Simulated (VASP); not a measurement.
Crystal: SiRu.

```
Si Ru
1.0
     3.12215    0.00000    0.00000
     0.00000    3.12215    0.00000
     0.00000    0.00000    3.12215
Si Ru
1 1
Direct
  0.50000 0.50000 0.50000
  0.00000 0.00000 0.00000
```

This cell differs from its parent crystal: Rh replaced by Ru, lengths x 1.009, strained.

Base run:

- Program: VASP 6.6.1
- Functional: r2SCAN
- Potentials or basis: VASP PAW PBE potentials, release 64 (Si, Ru_pv)
- Cutoff: 550 eV
- k mesh: 14 × 14 × 14
- Occupations: gaussian, width 0.1 eV
- Spin: no spin polarisation

Its results: band gap on the k mesh zero (band 9 reaches 10.74 eV, above the bottom of band 10 at 9.60 eV); pressure -34.9 GPa.

Problem. The run is repeated on the same cell with these changes: functional from r2SCAN to revPBE; cutoff from 550 eV to 500 eV. What comes out?

Solution. Band gap on the k mesh zero (band 9 reaches 10.76 eV, above the bottom of band 10 at 9.68 eV); pressure -28.4 GPa.

Caveats: the PAW data sets were made with another functional, which shifts forces and pressure a little.

Wall-clock times with 2 atoms in the input: revPBE single point, 11 s; r2SCAN single point, 41 s. They ran on one MPI rank of Intel Xeon 6975P-C (Granite Rapids). Launch command: `mpirun -np 1 vasp_std > vasp.out`. The times give a sense of scale, and aren't a controlled comparison. The hosts were shared, so the times are rough.
